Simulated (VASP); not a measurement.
**InP: single point with PBE**

Crystal: InP.

```
In P
1.0
     0.00000    2.93050    2.93050
     2.93050    0.00000    2.93050
     2.93050    2.93050    0.00000
In P
1 1
Direct
  0.00402 0.00195 0.99269
  0.23511 0.24276 0.27710
```

```yaml
Program: VASP 6.6.1
Task: single point
Functional: PBE
Potentials_or_basis: VASP PAW PBE potentials, release 64 (In_d, P)
Cutoff: 500 eV
k_mesh: 3 × 3 × 3
Occupations: methfessel-paxton, width 0.1 eV
Spin: no spin polarisation
Dipole_correction: no
Further_INCAR_settings: ALGO = Normal; EDIFF = 1e-06; NBANDS = 16
```

```
Pressure               : 4.6 GPa
Largest force          : 1.209 eV/Å
Band gap on the k mesh : 0.53 eV, direct
```

Forces on the atoms (eV/Å):
```
In   0.728  0.560 -0.785
P   -0.728 -0.560  0.785
```

Stress tensor (GPa, compression positive):
```
 4.54  2.48 -1.68
 2.48  4.64 -2.28
-1.68 -2.28  4.50
```

Levels at points of the mesh, in eV from the valence-band top:
| k point | band 5 | band 6 | band 7 | band 8 | band 9 | band 10 | band 11 | band 12 | band 13 | band 14 |
| --- | --- | --- | --- | --- | --- | --- | --- | --- | --- | --- |
| (0.00, 0.00, 0.00) | -14.35 | -11.68 | -0.43 | -0.06 | 0.00 | 0.53 | 3.76 | 3.79 | 4.06 | 8.36 |

Run time: 9.7 s on 1 thread of Intel(R) Xeon(R) Platinum 8559C (Emerald Rapids) (shared host), peak memory 0.16 GiB.

Caveat: the k points lie up to 0.62 Å⁻¹ apart; spin-orbit coupling is left out, which moves the levels of the heavy elements; forces of over 1 eV/Å act on the atoms, so gaps and moduli don't describe the material at rest.
